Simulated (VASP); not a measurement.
A run of VASP 6.6.1:

INCAR

```
SYSTEM = LiB2
  ALGO = Normal
  EDIFF = 1E-6
  EDIFFG = -0.04
  ENCUT = 600
  GGA = PE
  IBRION = 2
  ISIF = 3
  ISMEAR = 0
  LASPH = .TRUE.
  LCHARG = .FALSE.
  LREAL = .FALSE.
  LWAVE = .FALSE.
  NELM = 80
  NSW = 90
  PREC = Accurate
  SIGMA = 0.1
```

File KPOINTS:

```
k-points
0
G
  6 6 6
  0 0 0
```

POSCAR

```
LiB2
1.0
   -3.6068807576      2.4381142880      1.6979001046
    3.6068807576     -2.4381142880      1.6979001046
    3.6068807576      2.4381142880     -1.6979001046
Li B
2 4
Direct
    0.4851379828      0.0734253219      0.9117126609
    0.1617126609      0.5734253219      0.0882873391
    0.7014581775      0.5000000000      0.4652084892
    0.7014581775      0.7362496884      0.7014581775
    0.0347915108      0.0000000000      0.2985418225
    0.0347915108      0.2362496884      0.5347915108
```

Potentials or basis: VASP PAW PBE potentials, release 64 (Li_sv, B).

Launch:

```console
$ cat potpaw_PBE.64/Li_sv/POTCAR potpaw_PBE.64/B/POTCAR > POTCAR
$ mpirun -np 1 vasp_std > vasp.out
```

Hardware: 1 thread of Intel(R) Xeon(R) Processor (Emerald Rapids) (shared host).

Task: How long does it take, and how much memory?

Result: Run time: 9.1 min on 1 thread of Intel(R) Xeon(R) Processor (Emerald Rapids), on a shared host, peak memory 0.26 GiB. Counts: scf iterations 124, k points 46, ion steps 19.
